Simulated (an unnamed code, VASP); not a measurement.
# One calculation of AlN, two programs

```xyz
8
Lattice="-1.6378 2.8368 0.0000 0.0000 0.0000 4.1006 4.9135 2.8368 0.0000" Properties=species:S:1:pos:R:3 pbc="T T T"
Al   -0.2480    2.5112    3.0755
Al    1.6378    4.7280    3.0755
Al    1.6378    0.9456    1.0252
Al    3.2757    3.7824    1.0252
N     0.0000    1.8912    1.0252
N     1.6378    4.7280    1.0252
N     1.6378    0.9456    3.0755
N     3.2757    3.7824    3.0755
```

Alike in both runs: task single point; functional LDA; k mesh 8 × 6 × 4; occupations gaussian, width 0.05 eV; no spin polarisation.

```csv
,VASP,unnamed code
version,VASP 6.6.1,unnamed code
potentials or method,"VASP PAW LDA potentials, release 64 (Al, N)","scalar-relativistic, plane waves, PAW"
plane-wave cutoff (eV),520,420
valence electrons in the cell,32,32
```

|  | VASP | unnamed code | unnamed code less VASP |
| --- | --- | --- | --- |
| gap on the k mesh at the Fermi level (eV) | 3.17 | 3.17 | -0.003 |
| least direct gap on the mesh (eV) | 3.17 | 3.17 | -0.003 |
| rms of the force components (eV/Å) | 11.315 | 11.518 | +0.2030 |

The unnamed code warns that its potentials were made for another functional, while VASP's fit it. LDA's correlation is that of Perdew and Zunger in VASP and of Perdew and Wang (1992) in the unnamed code. Atom by atom the forces differ by 0.204 eV/Å (rms over components).

Time and hardware:

|  | VASP | unnamed code |
| --- | --- | --- |
| wall time | not given | 12 s |
| run on | 1 core | 2 threads |
| processor | Intel Xeon Platinum 8375C (Ice Lake) | Arm Neoverse N1 |
| launch command | `mpirun -np 1 vasp_std > vasp.out` | `dft run input.yaml --threads 2 --pin off --max-ram 4096MiB --backend cpu --events-out ev --progress --plain --runs-dir out` |

Each time is that of a single run on a shared host, so it is rough. A time includes anything else that the run computed. The unnamed code was a development build. These times show the scale of the cost.
